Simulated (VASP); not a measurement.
Input of a VASP 6.6.1 run:

File INCAR:

```
ALGO     = Normal         # electronic algorithm
DIPOL    = 0.5 0.5 0.500
EDIFF    = 1E-6           # SCF threshold, eV
EDIFFG   = -0.03          # ionic threshold
ENCUT    = 520            # plane-wave cutoff, eV
GGA      = PE             # functional
IBRION   = 2              # ionic algorithm
IDIPOL   = 3            
ISIF     = 2              # what is computed and relaxed
ISMEAR   = 0              # smearing method
IVDW     = 12             # dispersion correction
KPAR     = 2            
LASPH    = T              # aspherical terms in the spheres
LCHARG   = F              # write CHGCAR
LDIPOL   = T            
LREAL    = Auto         
LWAVE    = F              # write WAVECAR
NELM     = 80             # most SCF steps
NSW      = 90             # ionic steps
PREC     = Accurate       # precision mode
SIGMA    = 0.1            # smearing width, eV
```

KPOINTS

```
k-points
0
Gamma
  3 3 1
```

POSCAR

```
TiB2
1.0
    6.0074565198      0.0000000000      0.0000000000
    0.0000000000      6.3633101388      0.0000000000
    0.0000000000      0.0000000000     22.9368132777
B Ti
24 12
Selective dynamics
Direct
    0.5000000000      0.2500000000      0.3487842842  F F F
    0.5000000000      0.7500000000      0.3487842842  F F F
    0.0000000000      0.2500000000      0.3487842842  F F F
    0.0000000000      0.7500000000      0.3487842842  F F F
    0.5000000000      0.2500000000      0.4243921421  F F F
    0.5000000000      0.7500000000      0.4243921421  F F F
    0.0000000000      0.2500000000      0.4243921421  F F F
    0.0000000000      0.7500000000      0.4243921421  F F F
    0.7500000000      0.2500000000      0.4621960710  F F F
    0.7500000000      0.7500000000      0.4621960710  F F F
    0.2500000000      0.2500000000      0.4621960710  F F F
    0.2500000000      0.7500000000      0.4621960710  F F F
    0.7500000000      0.2500000000      0.5378039290  T T T
    0.7500000000      0.7500000000      0.5378039290  T T T
    0.2500000000      0.2500000000      0.5378039290  T T T
    0.2500000000      0.7500000000      0.5378039290  T T T
    0.0000000000      0.2500000000      0.5756078579  T T T
    0.0000000000      0.7500000000      0.5756078579  T T T
    0.5000000000      0.2500000000      0.5756078579  T T T
    0.5000000000      0.7500000000      0.5756078579  T T T
    0.0000000000      0.2500000000      0.6512157158  T T T
    0.0000000000      0.7500000000      0.6512157158  T T T
    0.5000000000      0.2500000000      0.6512157158  T T T
    0.5000000000      0.7500000000      0.6512157158  T T T
    0.2500000000      0.0000000000      0.3865882131  F F F
    0.2500000000      0.5000000000      0.3865882131  F F F
    0.7500000000      0.0000000000      0.3865882131  F F F
    0.7500000000      0.5000000000      0.3865882131  F F F
    0.5000000000      0.0000000000      0.5000000000  T T T
    0.5000000000      0.5000000000      0.5000000000  T T T
    0.0000000000      0.0000000000      0.5000000000  T T T
    0.0000000000      0.5000000000      0.5000000000  T T T
    0.7500000000      0.0000000000      0.6134117869  T T T
    0.7500000000      0.5000000000      0.6134117869  T T T
    0.2500000000      0.0000000000      0.6134117869  T T T
    0.2500000000      0.5000000000      0.6134117869  T T T
```

Potentials or basis: VASP PAW PBE potentials, release 64 (B, Ti_sv).

Launch:

```sh
$ cat potpaw_PBE.64/B/POTCAR potpaw_PBE.64/Ti_sv/POTCAR > POTCAR
$ mpirun -np 4 vasp_std > vasp.out
```

(1) Predict the energy gained by relaxing.

(2) Estimate the band gap on the k mesh.

Answers

(1) 8.3 meV/atom.

(2) zero (bands 108 and 109 overlap by 0.72 eV).

Cost: the PBE+D3(BJ) relaxation behind this (36 atoms in its input) took 32 min on 4 MPI ranks of Intel Xeon Platinum 8259CL (Skylake/Cascade Lake). The host was shared, so the time is rough.
